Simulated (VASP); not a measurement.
Cr:

```
Cr
1.0
     2.28771    0.00000    0.00000
    -1.14385    1.98121    0.00000
     0.00000    0.00000    4.00013
Cr
2
Direct
  0.33333 0.66667 0.25000
  0.66667 0.33333 0.75000
```

Base run:

```yaml
Program: VASP 6.6.1
Functional: PBE
Potentials_or_basis: VASP PAW PBE potentials, release 64 (Cr_sv)
Cutoff: 600 eV
k_mesh: 17 × 17 × 9
Occupations: fermi-dirac, width 0.1 eV
Spin: no spin polarisation
```

Its results: band gap on the k mesh zero (band 14 reaches 19.81 eV, above the bottom of band 15 at 17.81 eV); pressure 107.8 GPa.

Q: The run is repeated on the same cell with these changes: potentials or basis from VASP PAW PBE potentials, release 64 (Cr_sv) to VASP PAW PBE potentials, release 64 (Cr_pv); cutoff from 600 eV to 520 eV; further incar settings from ALGO = Normal; EDIFF = 1e-06; NBANDS = 21 to ALGO = Normal; EDIFF = 1e-06; NBANDS = 19; valence electrons from 28 to 24. What comes out?

A: Band gap on the k mesh zero (band 12 reaches 16.04 eV, above the bottom of band 13 at 14.03 eV); pressure 112.0 GPa.

Caveats: the run has no spin polarisation.

Of two timed runs behind this (PBE single point; inputs of 2 atoms), the shorter needed 23 s of wall time and the longer 41 s, on one MPI rank of Intel Xeon 6975P-C (Granite Rapids) or Intel Xeon Platinum 8488C (Sapphire Rapids). Launch command: `mpirun -np 1 vasp_std > vasp.out`. The hosts were shared with other jobs, which can slow a run.
